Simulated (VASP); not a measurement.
# Ir (Fm-3m) in VASP: relaxation of cell and atoms with LDA

Aim: the relaxation of cell and atoms of Ir with LDA.

All numbers are computed with VASP 6.6.1; they aren't measurements. Logs are shortened: lines on timing, memory, paths and dates and some standing lists are left out, and cuts for length are marked.

## Step 1: The cell of the first run

Symmetry: Fm-3m, No. 225, cubic system. Conventional cell: a = 3.812 Å, b = 3.812 Å, c = 3.812 Å, α = 90.00°, β = 90.00°, γ = 90.00°. Ir (site symmetry m-3m) has 12 Ir at 2.70 Å within 3.6 Å.

## Step 2: Relaxation of cell and atoms, LDA

The input, INCAR:

```
PREC     = Accurate       # precision mode
ENCUT    = 500            # plane-wave cutoff, eV
EDIFF    = 1E-7           # SCF threshold, eV
ISMEAR   = -1             # smearing method
SIGMA    = 0.08           # smearing width, eV
LREAL    = F              # projectors in reciprocal space
LASPH    = T              # aspherical terms in the spheres
NELM     = 120            # most SCF steps
ALGO     = Normal         # electronic algorithm
ISIF     = 3              # what is computed and relaxed
LWAVE    = F              # write WAVECAR
LCHARG   = F              # write CHGCAR
GGA      = CA             # functional
IBRION   = 2              # ionic algorithm
NSW      = 60             # ionic steps
EDIFFG   = -0.005         # ionic threshold
GGA_COMPAT= F            
NELMIN   = 4
```

The input, KPOINTS:

```
Automatic mesh
0
Gamma
  18 18 18
```

The input, POSCAR:

```
Ir
1.0
    0.0000000000      1.9058453410      1.9058453410
    1.9058453410      0.0000000000      1.9058453410
    1.9058453410      1.9058453410      0.0000000000
Ir
1
Direct
    0.0000000000      0.0000000000      0.0000000000
```

Potentials or basis: VASP PAW LDA potentials, release 64 (Ir).

Command:

```
> cat potpaw_LDA.64/Ir/POTCAR > POTCAR
> mpirun -np 1 vasp_std > vasp.out
```

OUTCAR:

```text
PREC = Accurate
   ENCUT = 500
   EDIFF = 1E-7
   ISMEAR = -1
   LREAL = F
   LASPH = T
   NELM = 120
   ISIF = 3
   GGA = CA
   IBRION = 2
   NSW = 60
   EDIFFG = -0.005
   NELMIN = 4

 ion  position               nearest neighbor table
   1  0.000  0.000  0.000-

  LATTYP: Found a face centered cubic cell.
 ALAT       =     3.8116906820

  Lattice vectors:

 A1 = (   0.0000000000,   1.9058453410,   1.9058453410)
 A2 = (   1.9058453410,   0.0000000000,   1.9058453410)
 A3 = (   1.9058453410,   1.9058453410,   0.0000000000)

Analysis of symmetry for initial positions (statically):
=====================================================================
 Subroutine PRICEL returns:
 Original cell was already a primitive cell.

 Routine SETGRP: Setting up the symmetry group for a
 face centered cubic supercell.

 Subroutine GETGRP returns: Found 48 space group operations
 (whereof 48 operations were pure point group operations)
 out of a pool of 48 trial point group operations.

The static configuration has the point symmetry O_h .

Analysis of symmetry for dynamics (positions and initial velocities):
=====================================================================
 Subroutine PRICEL returns:
 Original cell was already a primitive cell.

 Routine SETGRP: Setting up the symmetry group for a
 face centered cubic supercell.

 Subroutine GETGRP returns: Found 48 space group operations
 (whereof 48 operations were pure point group operations)
 out of a pool of 48 trial point group operations.

The dynamic configuration has the point symmetry O_h .

 Subroutine INISYM returns: Found 48 space group operations
 (whereof 48 operations are pure point group operations),
 and found     1 'primitive' translations

----------------------------------------------------------------------------------------

                                     Primitive cell

  volume of cell :      13.8450

  direct lattice vectors                    reciprocal lattice vectors
     0.000000000  1.905845341  1.905845341    -0.262350774  0.262350774  0.262350774
     1.905845341  0.000000000  1.905845341     0.262350774 -0.262350774  0.262350774
     1.905845341  1.905845341  0.000000000     0.262350774  0.262350774 -0.262350774

  length of vectors
     2.695272329  2.695272329  2.695272329     0.454404870  0.454404870  0.454404870

  position of ions in fractional coordinates (direct lattice)
     0.000000000  0.000000000  0.000000000

  ion indices of the primitive-cell ions
   primitive index   ion index
                 1           1

----------------------------------------------------------------------------------------

 KPOINTS: Automatic mesh

Automatic generation of k-mesh.
 Grid dimensions read from file:
 generate k-points for:   18   18   18

 Generating k-lattice:

  Cartesian coordinates                     Fractional coordinates (reciprocal lattice)
    -0.014575043  0.014575043  0.014575043     0.055555556  0.000000000  0.000000000
     0.014575043 -0.014575043  0.014575043     0.000000000  0.055555556  0.000000000
     0.014575043  0.014575043 -0.014575043     0.000000000  0.000000000  0.055555556

  Length of vectors
     0.025244715  0.025244715  0.025244715

  Shift w.r.t. Gamma in fractional coordinates (k-lattice)
     0.000000000  0.000000000  0.000000000

 Subroutine IBZKPT returns following result:
 ===========================================

 Found    195 irreducible k-points:

 Following reciprocal coordinates:
            Coordinates               Weight
  0.000000  0.000000  0.000000      1.000000
  0.055556  0.000000  0.000000      8.000000
  0.111111  0.000000  0.000000      8.000000
  0.166667  0.000000  0.000000      8.000000
  0.222222  0.000000  0.000000      8.000000
  0.277778  0.000000  0.000000      8.000000
[... 16 lines left out ...]
 -0.277778  0.055556  0.000000     24.000000
 -0.222222  0.055556  0.000000     24.000000
 [... further k-points ...]
   k-points           NKPTS =    195   k-points in BZ     NKDIM =    195   number of bands    NBANDS=      8
   number of dos      NEDOS =    301   number of ions     NIONS =      1
   total plane-waves  NPLWV =   8000
   dimension x,y,z NGX =    20 NGY =   20 NGZ =   20
   dimension x,y,z NGXF=    40 NGYF=   40 NGZF=   40
   ions per type =               1
   NGX,Y,Z   is equivalent  to a cutoff of  12.34, 12.34, 12.34 a.u.
   NGXF,Y,Z  is equivalent  to a cutoff of  24.67, 24.67, 24.67 a.u.
 SYSTEM =  unknown system
   PREC   = accura    normal or accurate (medium, high low for compatibility)
   ISTART =      0    job   : 0-new  1-cont  2-samecut
   ICHARG =      2    charge: 1-file 2-atom 10-const
   ISPIN  =      1    spin polarized calculation?
   LNONCOLLINEAR =      F non collinear calculations
   LSORBIT =      F    spin-orbit coupling
   LASPH  =      T    aspherical Exc in radial PAW
   ENCUT  =  500.0 eV  36.75 Ry    6.06 a.u.   4.91  4.91  4.91*2*pi/ulx,y,z
   NELM   =    120;   NELMIN=  4; NELMDL= -5     # of ELM steps
   EDIFF  = 0.1E-06   stopping-criterion for ELM
   LREAL  =      F    real-space projection
   EDIFFG = -.5E-02   stopping-criterion for IOM
   NSW    =     60    number of steps for IOM
   IBRION =      2    ionic relax: 0-MD 1-quasi-New 2-CG
   NFREE  =      1    steps in history (QN), initial steepest desc. (CG)
   ISIF   =      3    stress and relaxation
   ISYM   =      2    0-nonsym 1-usesym 2-fastsym
   POTIM  = 0.5000    time-step for ionic-motion
   TEBEG  =    0.0;   TEEND  =   0.0 temperature during run
   PSTRESS=    0.0 pullay stress
   NELECT =       9.0000    total number of electrons
   NUPDOWN=      -1.0000    fix difference up-down
   EMIN   =  10.00;   EMAX   =-10.00  energy-range for DOS
   EFERMI =   0.00;   METHOD = LEGACY
   ISMEAR =    -1;   SIGMA  =   0.08  broadening in eV -4-tet -1-fermi 0-gaus
   EFERMI_NEDOS =   21; number of points for ismear=-14 and -15
   IALGO  =     38    algorithm
   IMIX   =      4    mixing-type and parameters
     AMIX     =   0.40;   BMIX     =  1.00
     AMIX_MAG =   1.60;   BMIX_MAG =  1.00
  volume/ion in A,a.u.               =      13.85        93.43
  Fermi-wavevector in a.u.,A,eV,Ry     =   1.418158  2.679930 27.363666  2.011173
  Thomas-Fermi vector in A             =   2.539313
   LORBIT       =      0    0 simple, 1 ext, 2 COOP (PROOUT), +10 PAW based schemes
   GGA     = CA    functional components
   LHFCALC =     F    Hartree Fock is set to
   AEXX    =    0.0000 exact exchange contribution
   IVDW    =     0    specifies the selected vdW correction
   LEPSILON=     F    determine dielectric tensor
   LRPA    =     F    only Hartree local field effects (RPA)
 conjugate gradient relaxation of ions
 non-spin polarized calculation
  energy-cutoff  :      500.00
  volume of cell :       13.85
 maximum number of plane-waves:       361
   NGX =  9   NGY =  9   NGZ =  9

--------------------------------------- Ionic step        1  -------------------------------------------

 number of electron       9.0000001 magnetization

 Free energy of the ion-electron system (eV)
  ---------------------------------------------------
  ext. energy  EPLUGINS =         0.00000000
  ---------------------------------------------------
  free energy    TOTEN  =       -10.33603700 eV

  energy without entropy =      -10.31706451  energy(sigma->0) =      -10.32655075

------------------------ aborting loop because EDIFF is reached ----------------------------------------

  FORCE on cell =-STRESS in cart. coord.  units (eV):
  Direction    XX          YY          ZZ          XY          YZ          ZX
  --------------------------------------------------------------------------------------
  -------------------------------------------------------------------------------------
  Total        0.2143450      0.2143450      0.2143450      0.0000000      0.0000000      0.0000000
  in kB       24.8045324     24.8045324     24.8045324      0.0000000      0.0000000      0.0000000
  external PRESSURE =      24.8045324 kB  Pullay stress =       0.0000000 kB
[... 55 lines left out ...]
  energy  without entropy=      -10.3062165242  energy(sigma->0) =      -10.31617595

--------------------------------------- Ionic step        3  -------------------------------------------

 number of electron       9.0000001 magnetization

 Free energy of the ion-electron system (eV)
  ---------------------------------------------------
  ext. energy  EPLUGINS =         0.00000000
  ---------------------------------------------------
  free energy    TOTEN  =       -10.33668329 eV

  energy without entropy =      -10.31752709  energy(sigma->0) =      -10.32710519

 E-fermi :  10.6026     XC(G=0): -14.2290

 val. band max:       10.5881395038   @ k =  -0.3333   0.1667   0.0556
 cond. band min:      10.6027668898   @ k =   0.5000   0.3889   0.0556
 fundamental gap:      0.0146273860
 Fermi energy:        10.6025662243

 k-point     1 :       0.0000    0.0000    0.0000
  band No.  band energies     occupation
      1      -0.6879      2.00000
      2       6.5749      2.00000
      3       6.5749      2.00000
      4       6.5749      2.00000
      5       9.3693      2.00000
      6       9.3693      2.00000
      7      24.8967      0.00000
      8      30.5283      0.00000
[... 243 lines left out ...]
 k-point    24 :      -0.2222    0.0556    0.0000
  band No.  band energies     occupation
      1       1.5516      2.00000
      2       5.9105      2.00000
      3       7.0517      2.00000
      4       7.1433      2.00000
      5       9.0596      2.00000
      6       9.9473      1.99945
      7      24.8314      0.00000
      8      27.6657      0.00000

 [... further k-points ...]

------------------------ aborting loop because EDIFF is reached ----------------------------------------

  FORCE on cell =-STRESS in cart. coord.  units (eV):
  Direction    XX          YY          ZZ          XY          YZ          ZX
  --------------------------------------------------------------------------------------
  -------------------------------------------------------------------------------------
  Total       -0.0025185     -0.0025185     -0.0025185      0.0000000      0.0000000      0.0000000
  in kB       -0.2896699     -0.2896699     -0.2896699      0.0000000      0.0000000      0.0000000
  external PRESSURE =      -0.2896699 kB  Pullay stress =       0.0000000 kB
[... 16 lines left out ...]
  FREE ENERGIE OF THE ION-ELECTRON SYSTEM (eV)
  ---------------------------------------------------
  free  energy   TOTEN  =       -10.3366832924 eV

  energy  without entropy=      -10.3175270861  energy(sigma->0) =      -10.32710519

 reached required accuracy - stopping structural energy minimisation
```

It took 37 s on 1 thread of Intel Xeon 8481C, shared host; peak memory 0.15 GiB.

Results:

```yaml
Free_energy: -10.3367 eV
Relaxed_volume: 13.93 Å³/atom
Relaxed_cell: a = 2.701 Å, b = 2.701 Å, c = 2.701 Å, α = 60.00°, β = 60.00°, γ = 60.00°
Space_group_after_relaxing_to_0.1_Å: Fm-3m (No. 225)
Energy_gained_by_relaxing: 0.6 meV/atom
Ionic_steps: 3
Pressure_after_relaxing: 0.0 GPa
Band_gap_on_the_k_mesh: zero (an odd number of electrons rules out a gap without spin polarisation)
```

Step by step:
| step | energy change (eV) | largest force (eV/Å) | pressure (GPa) | volume (Å³) |
| --- | --- | --- | --- | --- |
| 1 | 0.0000 | 0.0000 | 2.48 | 13.84 |
| 2 | 0.0099 | 0.0000 | -9.42 | 14.28 |
| 3 | -0.0006 | 0.0000 | -0.03 | 13.93 |

Final structure:
```
Ir
1.0
     0.00000    1.90973    1.90973
     1.90973    0.00000    1.90973
     1.90973    1.90973    0.00000
Ir
1
Cartesian
  0.0000 0.0000 0.0000
```

Levels at points of the mesh, in eV from the Fermi level:
```csv
k point,band 1,band 2,band 3,band 4,band 5,band 6,band 7,band 8
"(0.00, 0.00, 0.00)",-11.29,-4.03,-4.03,-4.03,-1.23,-1.23,14.29,19.93
"(0.50, 0.00, 0.00)",-8.30,-4.12,-4.12,-0.77,0.91,0.91,7.41,13.84
"(0.50, 0.50, 0.00)",-8.12,-7.55,0.90,1.49,1.49,1.72,10.72,11.75
```

Caveat: spin-orbit coupling is left out, which moves the levels of the heavy elements.
